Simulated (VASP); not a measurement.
Wanted: the native input for a VASP 6.6.1 run.

```yaml
Task: single point
Functional: r2SCAN
Potentials_or_basis: VASP PAW PBE potentials, release 64 (Ga_d, P)
Cutoff: 550 eV
k_mesh: 12 × 12 × 12
Occupations: fermi-dirac, width 0.1 eV
Spin: no spin polarisation
Dipole_correction: no
Further_INCAR_settings: ALGO = Normal; EDIFF = 1e-06; NBANDS = 16
```

The system is GaP (zincblende type).

```
Ga P
1.0
     0.00000    2.44286    2.44286
     2.44286    0.00000    2.44286
     2.44286    2.44286    0.00000
Ga P
1 1
Direct
  0.00000 0.00000 0.00000
  0.25000 0.25000 0.25000
```

The input as run:

POSCAR

```
GaP
1.0
    0.0000000000      2.4428554583      2.4428554583
    2.4428554583      0.0000000000      2.4428554583
    2.4428554583      2.4428554583      0.0000000000
Ga P
1 1
Direct
    0.0000000000      0.0000000000      0.0000000000
    0.2500000000      0.2500000000      0.2500000000
```

INCAR.step1

```
PREC = Accurate
ENCUT = 550
ISMEAR = -1
SIGMA = 0.1
LREAL = False
LASPH = True
NELM = 120
NBANDS = 16
GGA = PE
ALGO = Normal
EDIFF = 1E-5
LWAVE = True
LCHARG = False
GGA_COMPAT = False
```

INCAR.step2

```
PREC = Accurate
ENCUT = 550
EDIFF = 1E-6
ISMEAR = -1
SIGMA = 0.1
LREAL = False
LASPH = True
NELM = 120
ALGO = Normal
ISIF = 2
LWAVE = False
LCHARG = False
METAGGA = R2SCAN
LMIXTAU = True
NBANDS = 16
ISTART = 1
GGA_COMPAT = False
```

KPOINTS

```
Automatic mesh
0
Gamma
  12 12 12
```

Potentials or basis: VASP PAW PBE potentials, release 64 (Ga_d, P).

Run with:

```bash
$ cat potpaw_PBE.64/Ga_d/POTCAR potpaw_PBE.64/P/POTCAR > POTCAR
$ cp INCAR.step1 INCAR
$ mpirun -np 1 vasp_std > vasp.out
$ cp INCAR.step2 INCAR
$ mpirun -np 1 vasp_std > vasp.out
```

Results of the run:

```yaml
Pressure: 57.8 GPa
Band_gap_on_the_k_mesh: 1.01 eV (least direct gap 3.83 eV)
```

Caveat: the cell stands under pressure; the PAW data sets were made with another functional, which shifts forces and pressure a little.

Run time: 2.7 min on 1 thread of Intel Xeon 8481C, on a shared host, peak memory 0.19 GiB.
